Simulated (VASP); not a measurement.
# ZrB (Fm-3m) in VASP: settings compared

The runs below take ZrB through relaxation of cell and atoms, single point, with LDA, PBE+D4.

Program: VASP 6.6.1. These are calculated values, not measurements. Logs are shortened: lines on timing, memory, paths and dates and some standing lists are left out, and cuts for length are marked.

## 1. The cell of the first run

The structure is cubic, space group Fm-3m (No. 225). Conventional cell: a = 4.913 Å, b = 4.913 Å, c = 4.913 Å, α = 90.00°, β = 90.00°, γ = 90.00°. Within 3.2 Å of Zr (site symmetry m-3m) lie 6 B at 2.46 Å. Within 3.2 Å of B (site symmetry m-3m) lie 6 Zr at 2.46 Å.

## 2. Relaxation of cell and atoms, LDA

Input file INCAR:

```
ALGO = Normal ; EDIFF = 1E-7
EDIFFG = -0.01 ; ENCUT = 500
GGA = CA ; GGA_COMPAT = False
IBRION = 2 ; ISIF = 3
ISMEAR = -1 ; LASPH = True
LCHARG = False ; LREAL = False
LWAVE = False ; NELM = 120
NELMIN = 4 ; NSW = 50
PREC = Accurate ; SIGMA = 0.1
```

Input file KPOINTS:

```
k-points
0
Gamma
  8 8 8
```

Input file POSCAR:

```
ZrB
1.0
    0.0000000000      2.4563210000      2.4563210000
    2.4563210000      0.0000000000      2.4563210000
    2.4563210000      2.4563210000      0.0000000000
Zr B
1 1
Direct
    0.5000000000      0.5000000000      0.5000000000
    0.0000000000      0.0000000000      0.0000000000
```

Potentials or basis: VASP PAW LDA potentials, release 64 (Zr_sv, B).

Run with:

```
> cat potpaw_LDA.64/Zr_sv/POTCAR potpaw_LDA.64/B/POTCAR > POTCAR
> mpirun -np 1 vasp_std > vasp.out
```

OUTCAR:

```text
EDIFF = 1E-7
   EDIFFG = -0.01
   ENCUT = 500
   GGA = CA
   IBRION = 2
   ISIF = 3
   ISMEAR = -1
   LASPH = True
   LREAL = False
   NELM = 120
   NELMIN = 4
   NSW = 50
   PREC = Accurate

 ion  position               nearest neighbor table
   1  0.500  0.500  0.500-   2 2.46   2 2.46   2 2.46   2 2.46   2 2.46   2 2.46
   2  0.000  0.000  0.000-   1 2.46   1 2.46   1 2.46   1 2.46   1 2.46   1 2.46

  LATTYP: Found a face centered cubic cell.
 ALAT       =     4.9126420000

  Lattice vectors:

 A1 = (   0.0000000000,   2.4563210000,   2.4563210000)
 A2 = (   2.4563210000,   0.0000000000,   2.4563210000)
 A3 = (   2.4563210000,   2.4563210000,   0.0000000000)

Analysis of symmetry for initial positions (statically):
=====================================================================
 Subroutine PRICEL returns:
 Original cell was already a primitive cell.

 Routine SETGRP: Setting up the symmetry group for a
 face centered cubic supercell.

 Subroutine GETGRP returns: Found 48 space group operations
 (whereof 48 operations were pure point group operations)
 out of a pool of 48 trial point group operations.

The static configuration has the point symmetry O_h .

Analysis of symmetry for dynamics (positions and initial velocities):
=====================================================================
 Subroutine PRICEL returns:
 Original cell was already a primitive cell.

 Routine SETGRP: Setting up the symmetry group for a
 face centered cubic supercell.

 Subroutine GETGRP returns: Found 48 space group operations
 (whereof 48 operations were pure point group operations)
 out of a pool of 48 trial point group operations.

The dynamic configuration has the point symmetry O_h .

 Subroutine INISYM returns: Found 48 space group operations
 (whereof 48 operations are pure point group operations),
 and found     1 'primitive' translations

----------------------------------------------------------------------------------------

                                     Primitive cell

  volume of cell :      29.6405

  direct lattice vectors                    reciprocal lattice vectors
     0.000000000  2.456321000  2.456321000    -0.203556457  0.203556457  0.203556457
     2.456321000  0.000000000  2.456321000     0.203556457 -0.203556457  0.203556457
     2.456321000  2.456321000  0.000000000     0.203556457  0.203556457 -0.203556457

  length of vectors
     3.473762472  3.473762472  3.473762472     0.352570126  0.352570126  0.352570126

  position of ions in fractional coordinates (direct lattice)
     0.500000000  0.500000000  0.500000000
     0.000000000  0.000000000  0.000000000

  ion indices of the primitive-cell ions
   primitive index   ion index
                 1           1
                 2           2

----------------------------------------------------------------------------------------

 KPOINTS: k-points

Automatic generation of k-mesh.
 Grid dimensions read from file:
 generate k-points for:    8    8    8

 Generating k-lattice:

  Cartesian coordinates                     Fractional coordinates (reciprocal lattice)
    -0.025444557  0.025444557  0.025444557     0.125000000  0.000000000  0.000000000
     0.025444557 -0.025444557  0.025444557     0.000000000  0.125000000  0.000000000
     0.025444557  0.025444557 -0.025444557     0.000000000  0.000000000  0.125000000

  Length of vectors
     0.044071266  0.044071266  0.044071266

  Shift w.r.t. Gamma in fractional coordinates (k-lattice)
     0.000000000  0.000000000  0.000000000

 Subroutine IBZKPT returns following result:
 ===========================================

 Found     29 irreducible k-points:

 Following reciprocal coordinates:
            Coordinates               Weight
  0.000000  0.000000  0.000000      1.000000
  0.125000  0.000000  0.000000      8.000000
  0.250000  0.000000  0.000000      8.000000
  0.375000  0.000000  0.000000      8.000000
  0.500000  0.000000  0.000000      4.000000
  0.125000  0.125000  0.000000      6.000000
[... 16 lines left out ...]
  0.500000  0.250000  0.125000     48.000000
 -0.375000  0.250000  0.125000     24.000000
 [... further k-points ...]
   k-points           NKPTS =     29   k-points in BZ     NKDIM =     29   number of bands    NBANDS=     11
   number of dos      NEDOS =    301   number of ions     NIONS =      2
   total plane-waves  NPLWV =  21952
   dimension x,y,z NGX =    28 NGY =   28 NGZ =   28
   dimension x,y,z NGXF=    56 NGYF=   56 NGZF=   56
   ions per type =               1   1
   NGX,Y,Z   is equivalent  to a cutoff of  13.40, 13.40, 13.40 a.u.
   NGXF,Y,Z  is equivalent  to a cutoff of  26.80, 26.80, 26.80 a.u.
 SYSTEM =  unknown system
   PREC   = accura    normal or accurate (medium, high low for compatibility)
   ISTART =      0    job   : 0-new  1-cont  2-samecut
   ICHARG =      2    charge: 1-file 2-atom 10-const
   ISPIN  =      1    spin polarized calculation?
   LNONCOLLINEAR =      F non collinear calculations
   LSORBIT =      F    spin-orbit coupling
   LASPH  =      T    aspherical Exc in radial PAW
   ENCUT  =  500.0 eV  36.75 Ry    6.06 a.u.   6.33  6.33  6.33*2*pi/ulx,y,z
   NELM   =    120;   NELMIN=  4; NELMDL= -5     # of ELM steps
   EDIFF  = 0.1E-06   stopping-criterion for ELM
   LREAL  =      F    real-space projection
   EDIFFG = -.1E-01   stopping-criterion for IOM
   NSW    =     50    number of steps for IOM
   IBRION =      2    ionic relax: 0-MD 1-quasi-New 2-CG
   NFREE  =      1    steps in history (QN), initial steepest desc. (CG)
   ISIF   =      3    stress and relaxation
   ISYM   =      2    0-nonsym 1-usesym 2-fastsym
   POTIM  = 0.5000    time-step for ionic-motion
   TEBEG  =    0.0;   TEEND  =   0.0 temperature during run
   PSTRESS=    0.0 pullay stress
   NELECT =      15.0000    total number of electrons
   NUPDOWN=      -1.0000    fix difference up-down
   EMIN   =  10.00;   EMAX   =-10.00  energy-range for DOS
   EFERMI =   0.00;   METHOD = LEGACY
   ISMEAR =    -1;   SIGMA  =   0.10  broadening in eV -4-tet -1-fermi 0-gaus
   EFERMI_NEDOS =   21; number of points for ismear=-14 and -15
   IALGO  =     38    algorithm
   IMIX   =      4    mixing-type and parameters
     AMIX     =   0.40;   BMIX     =  1.00
     AMIX_MAG =   1.60;   BMIX_MAG =  1.00
  volume/ion in A,a.u.               =      14.82       100.01
  Fermi-wavevector in a.u.,A,eV,Ry     =   1.304598  2.465333 23.156798  1.701977
  Thomas-Fermi vector in A             =   2.435523
   LORBIT       =      0    0 simple, 1 ext, 2 COOP (PROOUT), +10 PAW based schemes
   GGA     = CA    functional components
   LHFCALC =     F    Hartree Fock is set to
   AEXX    =    0.0000 exact exchange contribution
   IVDW    =     0    specifies the selected vdW correction
   LEPSILON=     F    determine dielectric tensor
   LRPA    =     F    only Hartree local field effects (RPA)
 conjugate gradient relaxation of ions
 non-spin polarized calculation
  energy-cutoff  :      500.00
  volume of cell :       29.64
 maximum number of plane-waves:       763
 NGX is ok and might be reduce to    28

--------------------------------------- Ionic step        1  -------------------------------------------

 number of electron      15.0000000 magnetization

 Free energy of the ion-electron system (eV)
  ---------------------------------------------------
  ext. energy  EPLUGINS =         0.00000000
  ---------------------------------------------------
  free energy    TOTEN  =       -17.50123117 eV

  energy without entropy =      -17.45852547  energy(sigma->0) =      -17.47987832

------------------------ aborting loop because EDIFF is reached ----------------------------------------

  FORCE on cell =-STRESS in cart. coord.  units (eV):
  Direction    XX          YY          ZZ          XY          YZ          ZX
  --------------------------------------------------------------------------------------
  -------------------------------------------------------------------------------------
  Total       -1.4169396     -1.4169396     -1.4169396     -0.0000000      0.0000000     -0.0000000
  in kB      -76.5907927    -76.5907927    -76.5907927     -0.0000000      0.0000000     -0.0000000
  external PRESSURE =     -76.5907927 kB  Pullay stress =       0.0000000 kB
[... 57 lines left out ...]
  energy  without entropy=      -17.4437364539  energy(sigma->0) =      -17.46381617

--------------------------------------- Ionic step        3  -------------------------------------------

 number of electron      15.0000000 magnetization

 Free energy of the ion-electron system (eV)
  ---------------------------------------------------
  ext. energy  EPLUGINS =         0.00000000
  ---------------------------------------------------
  free energy    TOTEN  =       -17.53555040 eV

  energy without entropy =      -17.49426397  energy(sigma->0) =      -17.51490719

 E-fermi :   7.7514     XC(G=0): -11.8424

 val. band max:        7.7006355076   @ k =   0.5000   0.2500   0.0000
 cond. band min:       7.7999837123   @ k =   0.3750   0.2500   0.1250
 fundamental gap:      0.0993482047
 Fermi energy:         7.7514106091

 k-point     1 :       0.0000    0.0000    0.0000
  band No.  band energies     occupation
      1     -39.2862      2.00000
      2     -17.2456      2.00000
      3     -17.2456      2.00000
      4     -17.2456      2.00000
      5      -0.2871      2.00000
      6       9.4696      0.00000
      7       9.4696      0.00000
      8       9.4696      0.00000
      9      10.9970      0.00000
     10      10.9970      0.00000
     11      11.2496      0.00000
[... 309 lines left out ...]
 k-point    24 :      -0.3750    0.2500    0.1250
  band No.  band energies     occupation
      1     -39.2016      2.00000
      2     -17.7932      2.00000
      3     -17.4833      2.00000
      4     -17.3685      2.00000
      5       3.0507      2.00000
      6       4.8542      2.00000
      7       6.7383      1.99992
      8       7.0466      1.99826
      9      12.1897      0.00000
     10      12.2585      0.00000
     11      13.6946      0.00000

 [... further k-points ...]
[... 5 lines left out ...]
  --------------------------------------------------------------------------------------
  -------------------------------------------------------------------------------------
  Total       -0.0182207     -0.0182207     -0.0182207      0.0000000     -0.0000000     -0.0000000
  in kB       -1.0324182     -1.0324182     -1.0324182      0.0000000     -0.0000000     -0.0000000
  external PRESSURE =      -1.0324182 kB  Pullay stress =       0.0000000 kB
[... 17 lines left out ...]
  FREE ENERGIE OF THE ION-ELECTRON SYSTEM (eV)
  ---------------------------------------------------
  free  energy   TOTEN  =       -17.5355504039 eV

  energy  without entropy=      -17.4942639697  energy(sigma->0) =      -17.51490719

 reached required accuracy - stopping structural energy minimisation
```

It took 34 s on 1 thread of Intel Xeon (Emerald Rapids), shared host; peak memory 0.15 GiB.

Results:

```
Free energy                           : -17.5356 eV
Relaxed volume                        : 14.14 Å³/atom
Relaxed cell                          : a = 3.420 Å, b = 3.420 Å, c = 3.420 Å, α = 60.00°, β = 60.00°, γ = 60.00°
Space group after relaxing (to 0.1 Å) : Fm-3m (No. 225)
Energy gained by relaxing             : 17.2 meV/atom
Ionic steps                           : 3
Pressure after relaxing               : -0.1 GPa
Band gap on the k mesh                : zero (an odd number of electrons rules out a gap without spin polarisation)
```

The path:
```tsv
step	energy change (eV)	largest force (eV/Å)	pressure (GPa)	volume (Å³)
1	0.0000	0.0000	-7.66	29.64
2	0.0173	0.0000	11.14	26.70
3	-0.0343	0.0000	-0.10	28.28
```

Final structure:
```yaml
crystal:
  lattice:
    - [0.00000, 2.41804, 2.41804]
    - [2.41804, 0.00000, 2.41804]
    - [2.41804, 2.41804, 0.00000]
  atoms:
    - { symbol: Zr, position: [0.50000, 0.50000, 0.50000] }
    - { symbol: B, position: [0.00000, 0.00000, 0.00000] }
```

Caveat: an odd number of electrons without spin polarisation forces a metal; a magnetic or distorted state may lie lower.

(Part 1 of 2 ends here.)

The gap in the log of VASP goes by the Fermi energy; the results here count the filled bands.